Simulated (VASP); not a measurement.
A run of VASP 6.6.1:

File INCAR:

```
SYSTEM = Al16GeN15
ALGO     = Normal         ! electronic algorithm
EDIFF    = 1E-6           ! SCF threshold, eV
ENCUT    = 520            ! plane-wave cutoff, eV
GGA      = PE             ! functional
GGA_COMPAT= .FALSE.      
ISIF     = 2              ! what is computed and relaxed
ISMEAR   = -1             ! smearing method
LASPH    = .TRUE.         ! aspherical terms in the spheres
LCHARG   = .FALSE.        ! write CHGCAR
LREAL    = Auto         
LWAVE    = .FALSE.        ! write WAVECAR
NBANDS   = 90             ! bands
NELECT   = 136.0        
NELM     = 120            ! most SCF steps
PREC     = Accurate       ! precision mode
SIGMA    = 0.01           ! smearing width, eV
```

File KPOINTS:

```
k-points
0
G
  1 1 1
  0 0 0
```

Contents of POSCAR:

```
Al16GeN15
1.0
    6.2595139128      0.0000000578      0.0000000000
   -3.1297570064      5.4208980350      0.0000000000
    0.0000000000      0.0000000000     10.0348065929
Al N Ge
16 15 1
Direct
    0.3365027521      0.1606431354      0.2498647620
    0.1576777036      0.3393002229      0.5017066783
    0.3269940979      0.1716795798      0.7514965399
    0.1671305898      0.3290878017      1.0061098698
    0.3364607241      0.6612181353      0.2564040634
    0.1829766987      0.8630968617      0.5074027981
    0.3257239581      0.6612378937      0.7545608725
    0.1888844209      0.8396416378      0.9907154117
    0.8363957568      0.1613001479      0.2560916408
    0.6341182996      0.3136790511      0.5069630972
    0.8362980536      0.1714063071      0.7545667266
    0.6570963223      0.3081987098      0.9907381634
    0.8567686071      0.6405587273      0.1785798107
    0.6381140341      0.8583942578      0.5235822223
    0.8294804138      0.6692117650      0.7545975285
    0.6656259062      0.8301610467      0.9999482450
    0.3209805539      0.1759577913      0.4382821502
    0.1703811575      0.3274322960      0.1951893426
    0.3293212824      0.1676575280      0.9369820135
    0.1632666438      0.3338449987      0.6903915529
    0.3180332986      0.6769304233      0.4462086916
    0.1996498007      0.8360956430      0.1754324404
    0.3356413186      0.6577056653      0.9411128847
    0.1645977235      0.8347906399      0.6961865454
    0.8199053155      0.1780932411      0.4458487434
    0.6608746052      0.2977290935      0.1754648384
    0.8375565918      0.1600545454      0.9414736328
    0.6648684090      0.3346820455      0.6959891219
    0.6808341919      0.8178457179      0.2015964542
    0.8361069763      0.6606242887      0.9525198728
    0.6611175725      0.8360790317      0.7052094323
    0.8104311952      0.6867460871      0.4001553449
```

Potentials or basis: VASP PAW PBE potentials, release 64 (Al, N, Ge_d).

Command:

```sh
$ cat potpaw_PBE.64/Al/POTCAR potpaw_PBE.64/N/POTCAR potpaw_PBE.64/Ge_d/POTCAR > POTCAR
$ mpirun -np 1 vasp_gam > vasp.out
```

Hardware: 1 thread of Intel Xeon 8481C, on a shared host.

Problem. Estimate the wall time of this run.

Solution. Run time: 2.8 min on 1 thread of Intel Xeon 8481C, on a shared host, peak memory 0.42 GiB. Counts: scf iterations 17, k points 1.
